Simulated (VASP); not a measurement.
Set up this calculation in VASP 6.6.1, as the native input.

- Task: single point
- Functional: LDA
- Potentials or basis: VASP PAW LDA potentials, release 64 (Ge_d)
- Cutoff: 410 eV
- k mesh: 12 × 12 × 1
- Occupations: gaussian, width 0.1 eV
- Spin: no spin polarisation
- Dipole correction: yes
- Further INCAR settings: ALGO = Normal; EDIFF = 1e-06; NBANDS = 21; NELMDL = -8

The structure of Ge lies in POSCAR:

```
Ge
1.0
    3.8950000000      0.0000000000      0.0000000000
   -1.9475000000      3.3731689477      0.0000000000
    0.0000000000      0.0000000000     28.0000000000
Ge
2
Direct
    0.3333333333      0.6666666667      0.5101964286
    0.6666666667      0.3333333333      0.4898035714
```

The input as run:

INCAR

```
SYSTEM = Ge
ALGO = Normal
DIPOL = 0.5 0.5 0.500
EDIFF = 1E-6
ENCUT = 410
GGA = CA
GGA_COMPAT = .False.
IDIPOL = 3
ISIF = 2
ISMEAR = 0
LASPH = .True.
LCHARG = .False.
LDIPOL = .True.
LREAL = .False.
LWAVE = .False.
NBANDS = 21
NELM = 120
NELMDL = -8
PREC = Accurate
SIGMA = 0.1
```

KPOINTS

```
k-points
0
Gamma
  12 12 1
  0 0 0
```

Potentials or basis: VASP PAW LDA potentials, release 64 (Ge_d).

Run with:

```bash
$ cat potpaw_LDA.64/Ge_d/POTCAR > POTCAR
$ mpirun -np 1 vasp_std > vasp.out
```

It gave:

The largest force is 0.312 eV/Å. The band gap on the k mesh is zero (filled and empty bands touch).

Run time: 2.2 min on 1 thread of Intel Xeon 8481C, with other jobs on the host, peak memory 0.33 GiB.
